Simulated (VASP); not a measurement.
ScAgSbCl:

```xyz
4
Lattice="4.0908 0.0000 0.0000 0.0000 4.0908 0.0000 0.0000 0.0000 6.1846" Properties=species:S:1:pos:R:3 pbc="T T T"
Sc    0.0000    0.0000    0.0000
Ag    2.0454    2.0454    0.0000
Sb    2.0454    2.0454    3.0923
Cl    0.0000    0.0000    3.0923
```

The cell was generated, and may not be a known phase.

```yaml
Program: VASP 6.6.1
Task: relaxation of cell and atoms
Functional: PBE
Potentials_or_basis: VASP PAW PBE potentials, release 64 (Sc_sv, Ag, Sb, Cl)
Cutoff: 500 eV
k_mesh: 4 × 4 × 3
Occupations: gaussian, width 0.15 eV
Spin: no spin polarisation
```

At the start: pressure -1.6 GPa; volume 25.87 Å³/atom.

How do energy, volume and symmetry change on relaxing?

Over 9 steps the energy falls by 229.2 meV/atom and the volume is 25.34 Å³/atom (-2.1 %); space group P4/mmm (No. 123, to 0.1 Å) before and after.

The path:
| step | energy change (eV) | largest force (eV/Å) | pressure (GPa) | volume (Å³) |
| --- | --- | --- | --- | --- |
| 1 | 0.0000 | 0.0000 | -1.56 | 103.50 |
| 2 | -0.3653 | 0.0000 | -0.91 | 99.57 |
| 3 | -0.6986 | 0.0000 | 7.18 | 90.61 |
| 4 | -0.7558 | 0.0000 | 1.70 | 94.83 |
| 5 | -0.8038 | 0.0000 | 3.49 | 93.20 |
| 6 | -0.8869 | 0.0000 | 1.66 | 99.99 |
| 7 | -0.8938 | 0.0000 | 1.96 | 98.36 |
| 8 | -0.8973 | 0.0000 | -1.60 | 104.18 |
| 9 | -0.9168 | 0.0000 | 0.02 | 101.35 |

Final structure:
```yaml
crystal:
  lattice:
    - [4.40610, 0.00000, 0.00000]
    - [0.00000, 4.40610, 0.00000]
    - [0.00000, 0.00000, 5.22065]
  atoms:
    - { symbol: Sc, position: [0.00000, 0.00000, 0.00000] }
    - { symbol: Ag, position: [0.50000, 0.50000, 0.00000] }
    - { symbol: Sb, position: [0.50000, 0.50000, 0.50000] }
    - { symbol: Cl, position: [0.00000, 0.00000, 0.50000] }
```

Caveat: the k points lie up to 0.40 Å⁻¹ apart in the final cell, too coarse for converged energies and pressures of a metal; a cell axis changed by over 15 % at a fixed basis, so the end point is rough.

Timing: the PBE cell relaxation behind this (4 atoms in its input) took 5 min on one MPI rank of Intel Xeon (Emerald Rapids). Launch command: `mpirun -np 1 vasp_std > vasp.out`. The host was shared, so the time is rough.
